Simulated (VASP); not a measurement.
Set up this calculation in VASP 6.6.1, as the native input.

```
Task                   : single point
Functional             : PBEsol
Potentials or basis    : VASP PAW PBE potentials, release 64 (Na_pv, H, F)
Cutoff                 : 520 eV
k mesh                 : 8 × 8 × 8
Occupations            : gaussian, width 0.01 eV
Spin                   : no spin polarisation
Dipole correction      : no
Further INCAR settings : ALGO = Normal; EDIFF = 1e-06; NBANDS = 19
```

The structure of NaHF2 lies in POSCAR:

```
NaHF2
1.0
    1.7251357656      0.9882726343      4.5704382618
   -1.7530425643      0.9969680801      4.5791337076
   -0.0064229224     -2.0195704354      4.5823164617
Na H F
1 1 2
Direct
    0.0000000000      0.0000000000      0.0000000000
    0.5000000000      0.5000000000      0.5000000000
    0.4184191859      0.4169159723      0.4151200106
    0.5815808141      0.5830840277      0.5848799894
```

This cell differs from its parent crystal: equal xy, yz and zx engineering shears of -0.5 %.

One way to write it, as run:

INCAR

```
SYSTEM = NaHF2
ALGO = Normal ; EDIFF = 1E-6
ENCUT = 520 ; GGA = PS
ISIF = 2 ; ISMEAR = 0
LASPH = .TRUE. ; LCHARG = .FALSE.
LREAL = .FALSE. ; LWAVE = .FALSE.
NBANDS = 19 ; NELM = 80
PREC = Accurate ; SIGMA = 0.01
```

KPOINTS

```
k-points
0
G
  8 8 8
  0 0 0
```

Potentials or basis: VASP PAW PBE potentials, release 64 (Na_pv, H, F).

Launch:

```bash
$ cat potpaw_PBE.64/Na_pv/POTCAR potpaw_PBE.64/H/POTCAR potpaw_PBE.64/F/POTCAR > POTCAR
$ mpirun -np 1 vasp_std > vasp.out
```

Results of the run:

- Pressure: 0.0 GPa
- Largest force: 0.055 eV/Å
- Band gap on the k mesh: 6.88 eV, indirect (least direct gap 7.05 eV)

Caveat: the cell differs from its parent crystal (equal xy, yz and zx engineering shears of -0.5 %); the PAW data sets were made with another functional, which shifts forces and pressure a little.

It took 5.8 min on 1 thread of Intel Xeon 6975P-C (shared host), peak memory 0.38 GiB.
